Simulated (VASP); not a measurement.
Input of a VASP 6.6.1 run:

File POSCAR:

```
PbO
1.0
    3.9804039053      0.0000000000      0.0000000000
    0.0000000000      3.9804039053      0.0000000000
    0.0000000000      0.0000000000      5.0009130197
Pb O
2 2
Direct
    0.0000000000      0.5000000000      0.2366325589
    0.5000000000      0.0000000000      0.7633674411
    0.0000000000      0.0000000000      0.0000000000
    0.5000000000      0.5000000000      0.0000000000
```

INCAR.step1

```
SYSTEM = PbO
PREC = Accurate
ENCUT = 660
ISMEAR = 0
SIGMA = 0.01
LREAL = .False.
LASPH = .True.
NELM = 120
NBANDS = 28
GGA = PE
ALGO = Normal
EDIFF = 1E-5
LWAVE = .True.
LCHARG = .False.
GGA_COMPAT = .False.
```

Contents of INCAR.step2:

```
SYSTEM = PbO
PREC = Accurate
ENCUT = 660
EDIFF = 1E-6
ISMEAR = 0
SIGMA = 0.01
LREAL = .False.
LASPH = .True.
NELM = 120
ALGO = Normal
ISIF = 2
LWAVE = .False.
LCHARG = .False.
METAGGA = R2SCAN
LMIXTAU = .True.
NBANDS = 28
ISTART = 1
GGA_COMPAT = .False.
```

KPOINTS

```
Automatic mesh
0
Gamma
  4 4 2
  0 0 0
```

Potentials or basis: VASP PAW PBE potentials, release 64 (Pb_d, O).

Command:

```bash
$ cat potpaw_PBE.64/Pb_d/POTCAR potpaw_PBE.64/O/POTCAR > POTCAR
$ cp INCAR.step1 INCAR
$ mpirun -np 1 vasp_std > vasp.out
$ cp INCAR.step2 INCAR
$ mpirun -np 1 vasp_std > vasp.out
```

(1) Predict the pressure.

(2) Estimate the band gap on the k mesh.

(3) What does it give for the largest force?

Results:

(1) 1.7 GPa.

(2) 1.53 eV (least direct gap 2.69 eV).

(3) 0.071 eV/Å.

Caveat: the k points lie up to 0.63 Å⁻¹ apart; the PAW data sets were made with another functional, which shifts forces and pressure a little; spin-orbit coupling is left out, which moves the levels of the heavy elements.

Cost: the r2SCAN single point behind this (4 atoms in its input) needed 3.8 min (wall time) on one MPI rank of Intel Xeon 8481C. The host was shared, so the time is rough.
